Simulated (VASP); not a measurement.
# MgS (P-3m1) in VASP: relaxation of cell and atoms with PBE

Aim: the relaxation of cell and atoms of MgS with PBE.

Everything below comes from runs of VASP 6.6.1. Logs are shortened: lines on timing, memory, paths and dates and some standing lists are left out, and cuts for length are marked.

### Step 1. The cell of the first run

Symmetry: P-3m1, No. 164, trigonal system. Conventional cell: a = 3.698 Å, b = 3.698 Å, c = 21.136 Å, α = 90.00°, β = 90.00°, γ = 120.00°. Within 3.4 Å of Mg (site symmetry 3m) lie 6 S at 2.61 Å. Mg (site symmetry -3m) has 6 S at 2.61 Å within 3.4 Å. Mg (site symmetry 3m) has 6 S at 2.61 Å within 3.4 Å. Mg (site symmetry 3m) has 6 S at 2.61 Å within 3.4 Å. Within 3.4 Å of S (site symmetry 3m) lie 6 Mg at 2.61 Å. Within 3.4 Å of S (site symmetry 3m) lie 6 Mg at 2.61 Å and 1 S at 3.02 Å. Within 3.4 Å of S (site symmetry 3m) lie 6 Mg at 2.61 Å and 2 S at 3.02 Å. Within 3.4 Å of S (site symmetry -3m) lie 6 Mg at 2.61 Å and 2 S at 3.02 Å.

### Step 2. Relaxation of cell and atoms, PBE

Contents of INCAR:

```
SYSTEM = MgS
  PREC = Accurate
  ENCUT = 600
  EDIFF = 1E-6
  ISMEAR = 0
  SIGMA = 0.02
  LREAL = .FALSE.
  LASPH = .TRUE.
  NELM = 80
  ALGO = Normal
  ISIF = 3
  LWAVE = .FALSE.
  LCHARG = .FALSE.
  GGA = PE
  IBRION = 2
  NSW = 65
  EDIFFG = -0.01
```

Contents of KPOINTS:

```
regular mesh
0
G
  9 9 2
  0 0 0
```

Contents of POSCAR:

```
MgS
1.0
    3.6979480323      0.0000000000      0.0000000000
   -1.8489740162      3.2025169379      0.0000000000
    0.0000000000      0.0000000000     21.1356112700
Mg S
7 7
Direct
    0.0000000000      0.0000000000      0.0000000000
    0.3333333333      0.6666666667      0.1428571429
    0.6666666667      0.3333333333      0.2857142857
    0.0000000000      0.0000000000      0.4285714286
    0.6666666667      0.3333333333      0.5714285714
    0.0000000000      0.0000000000      0.7142857143
    0.6666666667      0.3333333333      0.8571428571
    0.6666666667      0.3333333333      0.0714285714
    0.0000000000      0.0000000000      0.2142857143
    0.3333333333      0.6666666667      0.3571428571
    0.3333333333      0.6666666667      0.5000000000
    0.3333333333      0.6666666667      0.6428571429
    0.3333333333      0.6666666667      0.7857142857
    0.3333333333      0.6666666667      0.9285714286
```

Potentials or basis: VASP PAW PBE potentials, release 64 (Mg, S).

Command:

```sh
$ cat potpaw_PBE.64/Mg/POTCAR potpaw_PBE.64/S/POTCAR > POTCAR
$ mpirun -np 1 vasp_std > vasp.out
```

OUTCAR:

```text
SYSTEM = MgS
   PREC = Accurate
   ENCUT = 600
   EDIFF = 1E-6
   ISMEAR = 0
   LREAL = .FALSE.
   LASPH = .TRUE.
   NELM = 80
   ISIF = 3
   GGA = PE
   IBRION = 2
   NSW = 65
   EDIFFG = -0.01

 ion  position               nearest neighbor table
   1  0.000  0.000  0.000-   8 2.61  14 2.61   8 2.61  14 2.61   8 2.61  14 2.61
   2  0.333  0.667  0.143-   9 2.61   9 2.61   9 2.61   8 2.61   8 2.61   8 2.61
   3  0.667  0.333  0.286-  10 2.61   9 2.61  10 2.61   9 2.61   9 2.61  10 2.61
   4  0.000  0.000  0.429-  11 2.61  11 2.61  11 2.61  10 2.61  10 2.61  10 2.61
   5  0.667  0.333  0.571-  11 2.61  11 2.61  11 2.61  12 2.61  12 2.61  12 2.61
   6  0.000  0.000  0.714-  12 2.61  13 2.61  12 2.61  13 2.61  12 2.61  13 2.61
   7  0.667  0.333  0.857-  13 2.61  13 2.61  13 2.61  14 2.61  14 2.61  14 2.61
   8  0.667  0.333  0.071-   1 2.61   1 2.61   1 2.61   2 2.61   2 2.61   2 2.61
   9  0.000  0.000  0.214-   2 2.61   3 2.61   2 2.61   3 2.61   2 2.61   3 2.61
  10  0.333  0.667  0.357-   3 2.61   3 2.61   3 2.61   4 2.61   4 2.61   4 2.61
  11  0.333  0.667  0.500-   5 2.61   4 2.61   5 2.61   4 2.61   4 2.61   5 2.61
  12  0.333  0.667  0.643-   6 2.61   6 2.61   6 2.61   5 2.61   5 2.61   5 2.61
  13  0.333  0.667  0.786-   7 2.61   6 2.61   7 2.61   6 2.61   6 2.61   7 2.61
  14  0.333  0.667  0.929-   1 2.61   1 2.61   1 2.61   7 2.61   7 2.61   7 2.61

  LATTYP: Found a hexagonal cell.
 ALAT       =     3.6979480323
 C/A-ratio  =     5.7154971042

  Lattice vectors:

 A1 = (   3.6979480323,   0.0000000000,   0.0000000000)
 A2 = (  -1.8489740162,   3.2025169379,   0.0000000000)
 A3 = (   0.0000000000,   0.0000000000,  21.1356112700)

Analysis of symmetry for initial positions (statically):
=====================================================================
 Subroutine PRICEL returns:
 Original cell was already a primitive cell.

 Routine SETGRP: Setting up the symmetry group for a
 hexagonal supercell.

 Subroutine GETGRP returns: Found 12 space group operations
 (whereof  6 operations were pure point group operations)
 out of a pool of 24 trial point group operations.

The static configuration has the point symmetry C_3v.
 The point group associated with its full space group is D_3d.

Analysis of symmetry for dynamics (positions and initial velocities):
=====================================================================
 Subroutine PRICEL returns:
 Original cell was already a primitive cell.

 Routine SETGRP: Setting up the symmetry group for a
 hexagonal supercell.

 Subroutine GETGRP returns: Found 12 space group operations
 (whereof  6 operations were pure point group operations)
 out of a pool of 24 trial point group operations.

The dynamic configuration has the point symmetry C_3v.
 The point group associated with its full space group is D_3d.

 Subroutine INISYM returns: Found 12 space group operations
 (whereof  6 operations are pure point group operations),
 and found     1 'primitive' translations

----------------------------------------------------------------------------------------

                                     Primitive cell

  volume of cell :     250.3036

  direct lattice vectors                    reciprocal lattice vectors
     3.697948032  0.000000000  0.000000000     0.270420242  0.156127199  0.000000000
    -1.848974016  3.202516938  0.000000000     0.000000000  0.312254398  0.000000000
     0.000000000  0.000000000 21.135611270     0.000000000  0.000000000  0.047313512

  length of vectors
     3.697948032  3.697948032 21.135611270     0.312254398  0.312254398  0.047313512

  position of ions in fractional coordinates (direct lattice)
     0.000000000  0.000000000  0.000000000
     0.333333333  0.666666667  0.142857143
     0.666666667  0.333333333  0.285714286
     0.000000000  0.000000000  0.428571429
     0.666666667  0.333333333  0.571428571
     0.000000000  0.000000000  0.714285714
     0.666666667  0.333333333  0.857142857
     0.666666667  0.333333333  0.071428571
     0.000000000  0.000000000  0.214285714
     0.333333333  0.666666667  0.357142857
     0.333333333  0.666666667  0.500000000
     0.333333333  0.666666667  0.642857143
     0.333333333  0.666666667  0.785714286
     0.333333333  0.666666667  0.928571429

  ion indices of the primitive-cell ions
   primitive index   ion index
                 1           1
                 2           2
                 3           3
                 4           4
                 5           5
                 6           6
                 7           7
                 8           8
                 9           9
                10          10
                11          11
                12          12
                13          13
                14          14

----------------------------------------------------------------------------------------

 KPOINTS: regular mesh

Automatic generation of k-mesh.
 Grid dimensions read from file:
 generate k-points for:    9    9    2

 Generating k-lattice:

  Cartesian coordinates                     Fractional coordinates (reciprocal lattice)
     0.030046694  0.017347467  0.000000000     0.111111111  0.000000000  0.000000000
     0.000000000  0.034694933  0.000000000     0.000000000  0.111111111  0.000000000
     0.000000000  0.000000000  0.023656756     0.000000000  0.000000000  0.500000000

  Length of vectors
     0.034694933  0.034694933  0.023656756

  Shift w.r.t. Gamma in fractional coordinates (k-lattice)
     0.000000000  0.000000000  0.000000000

 Subroutine IBZKPT returns following result:
 ===========================================

 Found     24 irreducible k-points:

 Following reciprocal coordinates:
            Coordinates               Weight
  0.000000  0.000000  0.000000      1.000000
  0.111111  0.000000  0.000000      6.000000
  0.222222  0.000000  0.000000      6.000000
  0.333333  0.000000  0.000000      6.000000
  0.444444  0.000000  0.000000      6.000000
  0.111111  0.111111  0.000000      6.000000
[... 16 lines left out ...]
  0.333333  0.222222  0.500000     12.000000
  0.333333  0.333333  0.500000      2.000000
   k-points           NKPTS =     24   k-points in BZ     NKDIM =     24   number of bands    NBANDS=     36
   number of dos      NEDOS =    301   number of ions     NIONS =     14
   total plane-waves  NPLWV = 162000
   dimension x,y,z NGX =    30 NGY =   30 NGZ =  180
   dimension x,y,z NGXF=    60 NGYF=   60 NGZF=  360
   ions per type =               7   7
   NGX,Y,Z   is equivalent  to a cutoff of  13.49, 13.49, 14.16 a.u.
   NGXF,Y,Z  is equivalent  to a cutoff of  26.97, 26.97, 28.32 a.u.
 SYSTEM =  MgS
   PREC   = accura    normal or accurate (medium, high low for compatibility)
   ISTART =      0    job   : 0-new  1-cont  2-samecut
   ICHARG =      2    charge: 1-file 2-atom 10-const
   ISPIN  =      1    spin polarized calculation?
   LNONCOLLINEAR =      F non collinear calculations
   LSORBIT =      F    spin-orbit coupling
   LASPH  =      T    aspherical Exc in radial PAW
   ENCUT  =  600.0 eV  44.10 Ry    6.64 a.u.   7.39  7.39 42.21*2*pi/ulx,y,z
   NELM   =     80;   NELMIN=  2; NELMDL= -5     # of ELM steps
   EDIFF  = 0.1E-05   stopping-criterion for ELM
   LREAL  =      F    real-space projection
   EDIFFG = -.1E-01   stopping-criterion for IOM
   NSW    =     65    number of steps for IOM
   IBRION =      2    ionic relax: 0-MD 1-quasi-New 2-CG
   NFREE  =      1    steps in history (QN), initial steepest desc. (CG)
   ISIF   =      3    stress and relaxation
   ISYM   =      2    0-nonsym 1-usesym 2-fastsym
   POTIM  = 0.5000    time-step for ionic-motion
   TEBEG  =    0.0;   TEEND  =   0.0 temperature during run
   PSTRESS=    0.0 pullay stress
   NELECT =      56.0000    total number of electrons
   NUPDOWN=      -1.0000    fix difference up-down
   EMIN   =  10.00;   EMAX   =-10.00  energy-range for DOS
   EFERMI =   0.00;   METHOD = LEGACY
   ISMEAR =     0;   SIGMA  =   0.02  broadening in eV -4-tet -1-fermi 0-gaus
   EFERMI_NEDOS =   21; number of points for ismear=-14 and -15
   IALGO  =     38    algorithm
   IMIX   =      4    mixing-type and parameters
     AMIX     =   0.40;   BMIX     =  1.00
     AMIX_MAG =   1.60;   BMIX_MAG =  1.00
  volume/ion in A,a.u.               =      17.88       120.65
  Fermi-wavevector in a.u.,A,eV,Ry     =   0.993837  1.878080 13.438637  0.987712
  Thomas-Fermi vector in A             =   2.125747
   LORBIT       =      0    0 simple, 1 ext, 2 COOP (PROOUT), +10 PAW based schemes
   GGA     = PE    functional components
   LHFCALC =     F    Hartree Fock is set to
   AEXX    =    0.0000 exact exchange contribution
   IVDW    =     0    specifies the selected vdW correction
   LEPSILON=     F    determine dielectric tensor
   LRPA    =     F    only Hartree local field effects (RPA)
 conjugate gradient relaxation of ions
 non-spin polarized calculation
 Gauss-broadening in eV      SIGMA  =   0.02
  energy-cutoff  :      600.00
  volume of cell :      250.30
 maximum number of plane-waves:      8412
 NGX is ok and might be reduce to    30

--------------------------------------- Ionic step        1  -------------------------------------------

 number of electron      55.9999993 magnetization

 Free energy of the ion-electron system (eV)
  ---------------------------------------------------
  ext. energy  EPLUGINS =         0.00000000
  ---------------------------------------------------
  free energy    TOTEN  =       -56.93504832 eV

  energy without entropy =      -56.93504832  energy(sigma->0) =      -56.93504832

------------------------ aborting loop because EDIFF is reached ----------------------------------------

  FORCE on cell =-STRESS in cart. coord.  units (eV):
  Direction    XX          YY          ZZ          XY          YZ          ZX
  --------------------------------------------------------------------------------------
  -------------------------------------------------------------------------------------
  Total       -2.5131763     -2.5131763     16.7149625      0.0000000     -0.0000000      0.0000000
  in kB      -16.0866822    -16.0866822    106.9914164      0.0000000     -0.0000000      0.0000000
  external PRESSURE =      24.9393506 kB  Pullay stress =       0.0000000 kB
[... 125 lines left out ...]
  FREE ENERGIE OF THE ION-ELECTRON SYSTEM (eV)
  ---------------------------------------------------
  free  energy   TOTEN  =       -57.4661957865 eV

  energy  without entropy=      -57.4661957865  energy(sigma->0) =      -57.46619579

[... ionic steps 4 to 14 ...]

--------------------------------------- Ionic step       15  -------------------------------------------

 number of electron      55.9999996 magnetization

------------------------ aborting loop because EDIFF is reached ----------------------------------------

  FORCE on cell =-STRESS in cart. coord.  units (eV):
  Direction    XX          YY          ZZ          XY          YZ          ZX
  --------------------------------------------------------------------------------------
  -------------------------------------------------------------------------------------
  Total       -0.0106105     -0.0106105     -0.0099821      0.0000000      0.0000000     -0.0000000
  in kB       -0.0664682     -0.0664682     -0.0625320      0.0000000      0.0000000     -0.0000000
  external PRESSURE =      -0.0651561 kB  Pullay stress =       0.0000000 kB
[... 81 lines left out ...]
  energy  without entropy=      -57.6002568322  energy(sigma->0) =      -57.60025683

--------------------------------------- Ionic step       17  -------------------------------------------

 number of electron      55.9999996 magnetization

 Free energy of the ion-electron system (eV)
  ---------------------------------------------------
  ext. energy  EPLUGINS =         0.00000000
  ---------------------------------------------------
  free energy    TOTEN  =       -57.60029148 eV

  energy without entropy =      -57.60029148  energy(sigma->0) =      -57.60029148

 E-fermi :   3.9317     XC(G=0):  -9.5205

 val. band max:        3.8341195895   @ k =   0.0000   0.0000   0.0000
 cond. band min:       5.6584844260   @ k =   0.4444   0.0000   0.0000
 fundamental gap:      1.8243648365
 Fermi energy:         3.9316704068

 k-point     1 :       0.0000    0.0000    0.0000
  band No.  band energies     occupation
      1      -9.0529      2.00000
      2      -8.8554      2.00000
      3      -8.8511      2.00000
      4      -8.3924      2.00000
      5      -8.3866      2.00000
      6      -7.9221      2.00000
[... 966 lines left out ...]
  FREE ENERGIE OF THE ION-ELECTRON SYSTEM (eV)
  ---------------------------------------------------
  free  energy   TOTEN  =       -57.6002914814 eV

  energy  without entropy=      -57.6002914814  energy(sigma->0) =      -57.60029148

 reached required accuracy - stopping structural energy minimisation
```

Wall time 31 min (1 thread of Intel Xeon 6975P-C (Granite Rapids), shared host); peak memory 0.57 GiB.

Results:

```
Free energy                           : -57.6003 eV
Relaxed volume                        : 18.27 Å³/atom
Relaxed cell                          : a = 3.649 Å, b = 3.649 Å, c = 22.182 Å, α = 90.00°, β = 90.00°, γ = 120.00°
Space group after relaxing (to 0.1 Å) : P-3m1 (No. 164)
Energy gained by relaxing             : 47.5 meV/atom
Ionic steps                           : 17
Pressure after relaxing               : 0.0 GPa
Largest force after relaxing          : 0.003 eV/Å
Band gap on the k mesh                : 1.82 eV (least direct gap 1.95 eV)
```

Forces on the atoms (eV/Å):
```
Mg   0.000  0.000 -0.002
Mg   0.000  0.000  0.000
Mg   0.000  0.000  0.002
Mg   0.000  0.000 -0.003
Mg   0.000  0.000  0.001
Mg   0.000  0.000 -0.001
Mg   0.000  0.000  0.003
S    0.000  0.000 -0.003
S    0.000  0.000  0.003
S    0.000  0.000 -0.002
S    0.000  0.000 -0.001
S    0.000  0.000  0.000
S    0.000  0.000  0.001
S    0.000  0.000  0.002
```

Step by step:
| step | energy change (eV) | largest force (eV/Å) | pressure (GPa) | volume (Å³) |
| --- | --- | --- | --- | --- |
| 1 | 0.0000 | 0.9455 | 2.49 | 250.30 |
| 2 | -0.5312 | 0.2644 | -1.08 | 260.16 |
| 3 | -0.5311 | 0.2642 | -1.08 | 260.15 |
| 4 | -0.5651 | 0.2259 | -0.02 | 255.95 |
| 5 | -0.5684 | 0.2098 | 0.45 | 254.22 |
| 6 | -0.5902 | 0.1725 | 0.39 | 254.39 |
| 7 | -0.6361 | 0.1758 | 0.23 | 254.91 |
| 8 | -0.6412 | 0.2906 | 0.00 | 255.92 |
| 9 | -0.6531 | 0.1783 | 0.10 | 255.46 |
| 10 | -0.6617 | 0.1320 | -0.26 | 256.69 |
| 11 | -0.6640 | 0.0588 | -0.16 | 256.30 |
| 12 | -0.6644 | 0.0274 | 0.24 | 254.91 |
| 13 | -0.6649 | 0.0261 | 0.08 | 255.50 |
| 14 | -0.6652 | 0.0154 | -0.01 | 255.81 |
| 15 | -0.6652 | 0.0131 | -0.01 | 255.76 |
| 16 | -0.6652 | 0.0123 | 0.00 | 255.75 |
| 17 | -0.6652 | 0.0032 | 0.00 | 255.74 |

Final structure:
```
CELL_PARAMETERS angstrom
3.64866 0.00000 0.00000
-1.82433 3.15984 0.00000
0.00000 0.00000 22.18201
ATOMIC_POSITIONS crystal
Mg 0.00000 0.00000 0.00611
Mg 0.33333 0.66667 0.14286
Mg 0.66667 0.33333 0.27960
Mg 0.00000 0.00000 0.42155
Mg 0.66667 0.33333 0.56905
Mg 0.00000 0.00000 0.71666
Mg 0.66667 0.33333 0.86417
S 0.66667 0.33333 0.07448
S 0.00000 0.00000 0.21124
S 0.33333 0.66667 0.34825
S 0.33333 0.66667 0.49524
S 0.33333 0.66667 0.64286
S 0.33333 0.66667 0.79048
S 0.33333 0.66667 0.93746
```

Levels at points of the mesh, in eV from the valence-band top:
```csv
k point,band 26,band 27,band 28,band 29,band 30,band 31
"(0.00, 0.00, 0.00)",-0.17,0.00,0.00,2.52,3.37,3.81
"(0.00, 0.00, 0.50)",-0.13,-0.01,-0.01,2.64,3.17,4.08
```
